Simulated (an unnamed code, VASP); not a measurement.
# TiC: VASP beside the unnamed code

File INCAR:

```
PREC = Accurate
ENCUT = 600
EDIFF = 1E-6
ISMEAR = 0
SIGMA = 0.1
LREAL = F
LASPH = T
NELM = 100
ALGO = Normal
ISIF = 3
LWAVE = F
LCHARG = F
GGA = PE
IBRION = 2
NSW = 65
EDIFFG = -0.01
```

KPOINTS

```
regular mesh
0
Gamma
  12 12 5
```

File POSCAR:

```
TiC
1.0
    3.0636137572      0.0000000000      0.0000000000
   -1.5318068786      2.6531673411      0.0000000000
    0.0000000000      0.0000000000     10.0077403631
Ti C
4 4
Direct
    0.0000000000      0.0000000000      0.0000000000
    0.3333333333      0.6666666667      0.2500000000
    0.0000000000      0.0000000000      0.5000000000
    0.6666666667      0.3333333333      0.7500000000
    0.6666666667      0.3333333333      0.1250000000
    0.6666666667      0.3333333333      0.3750000000
    0.3333333333      0.6666666667      0.6250000000
    0.3333333333      0.6666666667      0.8750000000
```

Input for the unnamed code:

```yaml
crystal:
  lattice:
    - [3.0636137572, 0.0, 0.0]
    - [-1.5318068786, 2.6531673411, 0.0]
    - [0.0, 0.0, 10.0077403631]
  atoms:
    - { symbol: Ti, position: [0.0, 0.0, 0.0] }
    - { symbol: C, position: [0.6666666667, 0.3333333333, 0.125] }
    - { symbol: Ti, position: [0.3333333333, 0.6666666667, 0.25] }
    - { symbol: C, position: [0.6666666667, 0.3333333333, 0.375] }
    - { symbol: Ti, position: [0.0, 0.0, 0.5] }
    - { symbol: C, position: [0.3333333333, 0.6666666667, 0.625] }
    - { symbol: Ti, position: [0.6666666667, 0.3333333333, 0.75] }
    - { symbol: C, position: [0.3333333333, 0.6666666667, 0.875] }
basis:
  ecutwfc: 420
kpoints:
  mp_grid: { grid: [12, 12, 5] }
hamiltonian:
  xc: pbe
scf:
  occupations: { method: gaussian, width: 0.1 }
output:
  forces: true
  stress: true
  eigenvalues: true
  populations: true
relax:
  adjacent_minimum: "off"
  f_tol: 0.01
  max_steps: 45
  cell: { stress_tol: 0.05 }
```

Alike in both runs: task relaxation of cell and atoms; functional PBE; k mesh 12 × 12 × 5; occupations gaussian, width 0.1 eV; no spin polarisation.

```csv
,VASP,unnamed code
version,VASP 6.6.1,unnamed code
potentials or method,"VASP PAW PBE potentials, release 64 (Ti_sv, C)","scalar-relativistic, plane waves, PAW"
plane-wave cutoff (eV),600,420
valence electrons in the cell,64,64
```

The unnamed code gave:

```
gap on the k mesh at the Fermi level, each at its own relaxed structure (eV) : none
relaxed volume (Å³/atom)                                                     : 10.18
```

Task: Estimate VASP's values.

Result: gap on the k mesh at the Fermi level, each at its own relaxed structure (eV): none; relaxed volume (Å³/atom): 10.19.

A gap of «none» marks a metal or a gap that the smearing closes.

How long it took:

- unnamed code: 56 s of wall time on 1 thread of an AMD EPYC 7R43 (Zen 3), started by `dft run input.yaml --threads 1 --pin off --max-ram 2560MiB --backend cpu --events-out ev --progress --plain --runs-dir out`.

Each time is that of a single run on a shared host, so it is rough. The unnamed code's time covers its whole relaxation, of 7 steps. The unnamed code was a development build.
